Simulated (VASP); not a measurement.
# MnAs (P6_3/mmc) in VASP: electric field gradients with PBE+U

Aim: the electric field gradients of MnAs with PBE+U.

All numbers are computed with VASP 6.6.1; they aren't measurements. Logs are shortened: lines on timing, memory, paths and dates and some standing lists are left out, and cuts for length are marked.

### 1 The cell of the first run

Symmetry: P6_3/mmc, No. 194, hexagonal system. Conventional cell: a = 3.710 Å, b = 3.710 Å, c = 5.691 Å, α = 90.00°, β = 90.00°, γ = 120.00°. Within 3.4 Å of Mn (site symmetry -3m) lie 6 As at 2.57 Å and 2 Mn at 2.85 Å. As (site symmetry -6m2) has 6 Mn at 2.57 Å within 3.4 Å.

### 2 Electric field gradients, PBE+U, collinear spin, antiferromagnetic start

File INCAR:

```
  PREC = Accurate
  ENCUT = 520
  EDIFF = 1E-8
  ISMEAR = -1
  SIGMA = 0.05
  LREAL = False
  LASPH = True
  NELM = 150
  ALGO = Normal
  ISIF = 2
  LWAVE = False
  LCHARG = False
  ISPIN = 2
  MAGMOM = 4 -4 0 0
  LORBIT = 11
  LMAXMIX = 4
  LDAU = True
  LDAUTYPE = 2
  LDAUL = 2 -1
  LDAUU = 4.9 0
  LDAUJ = 0 0
  LDAUPRINT = 1
  GGA = PE
  LEFG = True
  NBANDS = 30
```

File KPOINTS:

```
regular mesh
0
Gamma
  10 10 6
```

File POSCAR:

```
MnAs
1.0
    3.7100000000      0.0000000000      0.0000000000
   -1.8550000000      3.2129542480      0.0000000000
    0.0000000000      0.0000000000      5.6910000000
Mn As
2 2
Direct
    0.0000000000      0.0000000000      0.0000000000
    0.0000000000      0.0000000000      0.5000000000
    0.3333333333      0.6666666667      0.2500000000
    0.6666666667      0.3333333333      0.7500000000
```

Potentials or basis: VASP PAW PBE potentials, release 64 (Mn_pv, As).

Command:

```sh
$ cat potpaw_PBE.64/Mn_pv/POTCAR potpaw_PBE.64/As/POTCAR > POTCAR
$ mpirun -np 1 vasp_std > vasp.out
```

OUTCAR:

```text
PREC = Accurate
   ENCUT = 520
   EDIFF = 1E-8
   ISMEAR = -1
   LREAL = False
   LASPH = True
   NELM = 150
   ISIF = 2
   ISPIN = 2
   LORBIT = 11
   GGA = PE

 ion  position               nearest neighbor table
   1  0.000  0.000  0.000-   3 2.57   4 2.57   3 2.57   4 2.57   4 2.57   3 2.57   2 2.85   2 2.85

   2  0.000  0.000  0.500-   3 2.57   4 2.57   3 2.57   4 2.57   4 2.57   3 2.57   1 2.85   1 2.85

   3  0.333  0.667  0.250-   1 2.57   2 2.57   1 2.57   2 2.57   1 2.57   2 2.57
   4  0.667  0.333  0.750-   1 2.57   2 2.57   1 2.57   2 2.57   1 2.57   2 2.57

  LATTYP: Found a hexagonal cell.
 ALAT       =     3.7100000000
 C/A-ratio  =     1.5339622642

  Lattice vectors:

 A1 = (   3.7100000000,   0.0000000000,   0.0000000000)
 A2 = (  -1.8550000000,   3.2129542480,   0.0000000000)
 A3 = (   0.0000000000,   0.0000000000,   5.6910000000)

Analysis of symmetry for initial positions (statically):
=====================================================================
 Subroutine PRICEL returns:
 Original cell was already a primitive cell.

 Routine SETGRP: Setting up the symmetry group for a
 hexagonal supercell.

 Subroutine GETGRP returns: Found 24 space group operations
 (whereof 12 operations were pure point group operations)
 out of a pool of 24 trial point group operations.

The static configuration has the point symmetry D_3d.
 The point group associated with its full space group is D_6h.

Analysis of symmetry for dynamics (positions and initial velocities):
=====================================================================
 Subroutine PRICEL returns:
 Original cell was already a primitive cell.

 Routine SETGRP: Setting up the symmetry group for a
 hexagonal supercell.

 Subroutine GETGRP returns: Found 24 space group operations
 (whereof 12 operations were pure point group operations)
 out of a pool of 24 trial point group operations.

The dynamic configuration has the point symmetry D_3d.
 The point group associated with its full space group is D_6h.

Analysis of structural, dynamic, and magnetic symmetry:
=====================================================================
 Subroutine PRICEL returns:
 Original cell was already a primitive cell.

 Routine SETGRP: Setting up the symmetry group for a
 hexagonal supercell.

 Subroutine GETGRP returns: Found 24 space group operations
 (whereof 12 operations were pure point group operations)
 out of a pool of 24 trial point group operations.

The overall configuration has the point symmetry D_3d.
 The point group associated with its full space group is D_6h.

 Subroutine INISYM returns: Found 24 space group operations
 (whereof 12 operations are pure point group operations),
 and found     1 'primitive' translations

----------------------------------------------------------------------------------------

                                     Primitive cell

  volume of cell :      67.8371

  direct lattice vectors                    reciprocal lattice vectors
     3.710000000  0.000000000  0.000000000     0.269541779  0.155620019  0.000000000
    -1.855000000  3.212954248  0.000000000     0.000000000  0.311240037  0.000000000
     0.000000000  0.000000000  5.691000000     0.000000000  0.000000000  0.175716043

  length of vectors
     3.710000000  3.710000000  5.691000000     0.311240037  0.311240037  0.175716043
[... 171 lines left out ...]
  0.0618  0.0000 -0.0000  0.1180 -0.0000
 -0.0000  0.0618 -0.0000 -0.0000  0.0808

spin component  2

  0.9100  0.0000 -0.0000 -0.0175  0.0000
  0.0000  0.9066  0.0000 -0.0000 -0.0175
 -0.0000  0.0000  0.9075 -0.0000 -0.0000
 -0.0175 -0.0000 -0.0000  0.9066  0.0000
  0.0000 -0.0175 -0.0000  0.0000  0.9100

 occupancies and eigenvectors

  o =  0.0348  v = -0.0001  0.5965 -0.0000  0.0001 -0.8026  0.0000  0.0000  0.0000  0.0000  0.0000      0.0000  0.0000  0.0000  0.0000  0.0000  0.0000  0.0000  0.0000  0.0000  0.0000
  o =  0.0348  v =  0.8026  0.0001 -0.0000 -0.5965 -0.0001  0.0000  0.0000  0.0000  0.0000  0.0000      0.0000  0.0000  0.0000  0.0000  0.0000  0.0000  0.0000  0.0000  0.0000  0.0000
  o =  0.0511  v = -0.0000 -0.0000 -1.0000  0.0000  0.0000  0.0000  0.0000  0.0000  0.0000  0.0000      0.0000  0.0000  0.0000  0.0000  0.0000  0.0000  0.0000  0.0000  0.0000  0.0000
  o =  0.1639  v =  0.0000  0.8026 -0.0000  0.0000  0.5965  0.0000  0.0000  0.0000  0.0000  0.0000      0.0000  0.0000  0.0000  0.0000  0.0000  0.0000  0.0000  0.0000  0.0000  0.0000
  o =  0.1639  v =  0.5965 -0.0000  0.0000  0.8026 -0.0000  0.0000  0.0000  0.0000  0.0000  0.0000      0.0000  0.0000  0.0000  0.0000  0.0000  0.0000  0.0000  0.0000  0.0000  0.0000
  o =  0.8907  v =  0.0000  0.0000  0.0000  0.0000  0.0000  0.0000  0.7402  0.0000  0.0000  0.6724      0.0000  0.0000  0.0000  0.0000  0.0000  0.0000  0.0000  0.0000  0.0000  0.0000
  o =  0.8907  v =  0.0000  0.0000  0.0000  0.0000  0.0000 -0.6724  0.0000 -0.0000 -0.7402  0.0000      0.0000  0.0000  0.0000  0.0000  0.0000  0.0000  0.0000  0.0000  0.0000  0.0000
  o =  0.9075  v =  0.0000  0.0000  0.0000  0.0000  0.0000  0.0000  0.0000 -1.0000  0.0000 -0.0000      0.0000  0.0000  0.0000  0.0000  0.0000  0.0000  0.0000  0.0000  0.0000  0.0000
  o =  0.9259  v =  0.0000  0.0000  0.0000  0.0000  0.0000  0.0000 -0.6724 -0.0000  0.0000  0.7402      0.0000  0.0000  0.0000  0.0000  0.0000  0.0000  0.0000  0.0000  0.0000  0.0000
  o =  0.9259  v =  0.0000  0.0000  0.0000  0.0000  0.0000 -0.7402 -0.0000  0.0000  0.6724 -0.0000      0.0000  0.0000  0.0000  0.0000  0.0000  0.0000  0.0000  0.0000  0.0000  0.0000

 number of electron      35.9999985 magnetization       0.0000000

 Free energy of the ion-electron system (eV)
  ---------------------------------------------------
  ext. energy  EPLUGINS =         0.00000000
  ---------------------------------------------------
  free energy    TOTEN  =       -22.62197060 eV

  energy without entropy =      -22.59845764  energy(sigma->0) =      -22.61021412

 E-fermi :   6.7918     XC(G=0): -11.1385

 val. band max:        6.7866771136   @ k =   0.5000   0.0000   0.1667
 cond. band min:       6.8024453841   @ k =   0.4000   0.1000   0.3333
 fundamental gap:      0.0157682705
 Fermi energy:         6.7917784059

 spin component 1

 k-point     1 :       0.0000    0.0000    0.0000
  band No.  band energies     occupation
      1     -43.6164      1.00000
      2     -43.6022      1.00000
      3     -43.6022      1.00000
      4     -39.2125      1.00000
      5     -39.1901      1.00000
      6     -39.1901      1.00000
[... 1577 lines left out ...]
     29      16.0890      0.00000
     30      17.5097      0.00000

 [... further k-points ...]
[... 5 lines left out ...]
  --------------------------------------------------------------------------------------
  -------------------------------------------------------------------------------------
  Total        5.7367478      5.7367478      5.8338704      0.0000000      0.0000000      0.0000000
  in kB      135.4906422    135.4906422    137.7844863      0.0000000      0.0000000      0.0000000
  external PRESSURE =     136.2552569 kB  Pullay stress =       0.0000000 kB

 VOLUME and BASIS-vectors are now :
 -----------------------------------------------------------------------------
  energy-cutoff  :      520.00
  volume of cell :       67.84
      direct lattice vectors                 reciprocal lattice vectors
     3.710000000  0.000000000  0.000000000     0.269541779  0.155620019  0.000000000
    -1.855000000  3.212954248  0.000000000     0.000000000  0.311240037  0.000000000
     0.000000000  0.000000000  5.691000000     0.000000000  0.000000000  0.175716043

 POSITION                                       TOTAL-FORCE (eV/Angst)
 -----------------------------------------------------------------------------------
      0.00000      0.00000      0.00000        -0.000000      0.000000      0.000000
      0.00000      0.00000      2.84550        -0.000000      0.000000      0.000000
     -0.00000      2.14197      1.42275        -0.000000      0.000000     -0.000000
      1.85500      1.07098      4.26825         0.000000      0.000000      0.000000
 -----------------------------------------------------------------------------------
    total drift:                               -0.000000      0.000000      0.000000

  FREE ENERGIE OF THE ION-ELECTRON SYSTEM (eV)
  ---------------------------------------------------
  free  energy   TOTEN  =       -22.6219706028 eV

  energy  without entropy=      -22.5984576447  energy(sigma->0) =      -22.61021412

 Electric field gradients (V/A^2)
---------------------------------------------------------------------
 ion       V_xx      V_yy      V_zz      V_xy      V_xz      V_yz
---------------------------------------------------------------------
   1       4.434     4.427    -8.861    -0.006    -0.000     0.000
   2       4.434     4.427    -8.861    -0.006     0.000    -0.000
   3     -34.818   -34.818    69.636    -0.000     0.000    -0.000
   4     -34.818   -34.818    69.636    -0.000     0.000     0.000
---------------------------------------------------------------------

 Electric field gradients after diagonalization (V/A^2)
 (convention: |V_zz| > |V_xx| > |V_yy|)
----------------------------------------------------------------------
 ion       V_xx      V_yy      V_zz     asymmetry (V_yy - V_xx)/ V_zz
----------------------------------------------------------------------
   1       4.437     4.423    -8.861       0.002
   2       4.437     4.423    -8.861       0.002
   3     -34.818   -34.818    69.636       0.000
   4     -34.818   -34.818    69.636       0.000
----------------------------------------------------------------------

           NMR quadrupolar parameters

 Cq : quadrupolar parameter    Cq=e*Q*V_zz/h
 eta: asymmetry parameters     (V_yy - V_xx)/ V_zz
 Q  : nuclear electric quadrupole moment in mb (millibarn)
----------------------------------------------------------------------
 ion       Cq(MHz)       eta       Q (mb)
----------------------------------------------------------------------
   1      -0.021       0.002       1.000
   2      -0.021       0.002       1.000
   3       0.168       0.000       1.000
   4       0.168       0.000       1.000
----------------------------------------------------------------------

 total charge

# of ion       s       p       d       tot
------------------------------------------
    1        0.295   6.267   4.967  11.529
    2        0.295   6.267   4.967  11.529
    3        1.236   1.575   0.042   2.852
    4        1.236   1.575   0.042   2.852
--------------------------------------------------
tot          3.061  15.684  10.018  28.763

 magnetization (x)

# of ion       s       p       d       tot
------------------------------------------
    1        0.042   0.052   4.084   4.177
    2       -0.042  -0.052  -4.084  -4.177
    3        0.000   0.000   0.000   0.000
    4        0.000   0.000   0.000   0.000
--------------------------------------------------
tot         -0.000   0.000   0.000   0.000
```

It took 8.4 min on 1 thread of Intel Xeon (Emerald Rapids), shared host; peak memory 0.31 GiB.

What came out:

```
Free energy                                           : -22.6220 eV
Pressure                                              : 13.6 GPa
Band gap on the k mesh                                : zero (filled and empty bands overlap)
Net moment                                            : 0.00 μB per cell
Site moments                                          : Mn +4.18, -4.18; As +0.00 μB
Largest electric field gradient by atom               : Mn -8.9; As +69.6 V/Å²
Valence electrons inside the program's atomic spheres : Mn 11.53; As 2.85
```

Stress tensor (GPa, compression positive):
```
13.55  0.00  0.00
 0.00 13.55  0.00
 0.00  0.00 13.78
```

Levels at points of the mesh, in eV from the Fermi level:
Spin up:
| k point | band 14 | band 15 | band 16 | band 17 | band 18 | band 19 | band 20 | band 21 | band 22 | band 23 |
| --- | --- | --- | --- | --- | --- | --- | --- | --- | --- | --- |
| (0.00, 0.00, 0.00) | -4.35 | -0.47 | -0.47 | 0.72 | 0.72 | 1.63 | 2.65 | 2.65 | 2.96 | 3.94 |
| (0.50, 0.00, 0.00) | -3.85 | -3.61 | -3.18 | -1.91 | -1.16 | -0.02 | 2.00 | 3.10 | 3.40 | 3.94 |
| (0.00, 0.00, 0.50) | -2.69 | -1.84 | -1.08 | -1.08 | 1.67 | 1.67 | 2.36 | 2.42 | 2.42 | 4.42 |
| (0.50, 0.00, 0.50) | -4.51 | -3.96 | -1.84 | -1.75 | 0.06 | 0.71 | 1.56 | 3.06 | 3.31 | 3.83 |
Spin down:
```tsv
k point	band 14	band 15	band 16	band 17	band 18	band 19	band 20	band 21	band 22	band 23
(0.00, 0.00, 0.00)	-4.35	-0.47	-0.47	0.72	0.72	1.63	2.65	2.65	2.96	3.94
(0.50, 0.00, 0.00)	-3.85	-3.61	-3.18	-1.91	-1.16	-0.02	2.00	3.10	3.40	3.94
(0.00, 0.00, 0.50)	-2.69	-1.84	-1.08	-1.08	1.67	1.67	2.36	2.42	2.42	4.42
(0.50, 0.00, 0.50)	-4.51	-3.96	-1.84	-1.75	0.06	0.71	1.56	3.06	3.31	3.83
```

Electric field gradients, principal values (V/Å²):
| atom | least | middle | greatest (by size) |
| --- | --- | --- | --- |
| 1 Mn | 4.423 | 4.437 | -8.861 |
| 2 Mn | 4.423 | 4.437 | -8.861 |
| 3 As | -34.818 | -34.818 | 69.636 |
| 4 As | -34.818 | -34.818 | 69.636 |

Eigenvalues of the final occupation matrices:
```csv
site,spin,trace,eigenvalues
site 1 d,1,4.54,0.89 0.89 0.91 0.93 0.93
site 1 d,2,0.45,0.03 0.03 0.05 0.16 0.16
site 2 d,1,0.45,0.03 0.03 0.05 0.16 0.16
site 2 d,2,4.54,0.89 0.89 0.91 0.93 0.93
```

Caveat: the cell stands under pressure; the antiferromagnetic order is the one typed at the start, and another may lie lower; without QUAD_EFG the Cq values of the log hold for a quadrupole moment of 1 mb, not for the nuclei; the U is typed as a test and isn't derived for this compound. The state reached can hang on the start; a lower one may exist.
